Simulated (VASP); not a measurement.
Write the native input for VASP 6.6.1 that does the following.

```yaml
Task: single point
Functional: LDA
Potentials_or_basis: VASP PAW LDA potentials, release 64 (C)
Cutoff: 600 eV
k_mesh: 6 × 6 × 1, shifted
Occupations: gaussian, width 0.1 eV
Spin: no spin polarisation
Dipole_correction: no
Further_INCAR_settings: ALGO = Normal; EDIFF = 1e-06; NBANDS = 16
```

The structure of C lies in POSCAR:

```
C
1.0
    1.2280479700     -2.1270618200      0.0000000000
    1.2280479700      2.1270618200      0.0000000000
    0.0000000000      0.0000000000      7.1732677600
C
4
Direct
    0.0833794600      0.9166205400      0.7531376000
    0.5833794600      0.4166205400      0.2468624000
    0.9166205400      0.0833794600      0.2468624000
    0.4166205400      0.5833794600      0.7531376000
```

One way to write it, as run:

INCAR

```
ALGO = Normal
EDIFF = 1E-6
ENCUT = 600
GGA_COMPAT = False
ISIF = 2
ISMEAR = 0
LASPH = True
LCHARG = False
LREAL = False
LWAVE = False
NBANDS = 16
NELM = 120
PREC = Accurate
SIGMA = 0.1
```

KPOINTS

```
Automatic mesh
0
Gamma
  6 6 1
  0.5 0.5 0
```

Potentials or basis: VASP PAW LDA potentials, release 64 (C).

Run with:

```sh
$ cat potpaw_LDA.64/C/POTCAR > POTCAR
$ mpirun -np 1 vasp_std > vasp.out
```

Results of the run:

The pressure is -3.0 GPa and the largest force is 0.018 eV/Å.

Caveat: the k points lie up to 0.88 Å⁻¹ apart, too coarse for converged energies, forces and pressures.

Wall time 11 s on 1 thread of Intel(R) Xeon(R) Platinum 8488C (Sapphire Rapids), with other jobs on the host, peak memory 0.14 GiB.
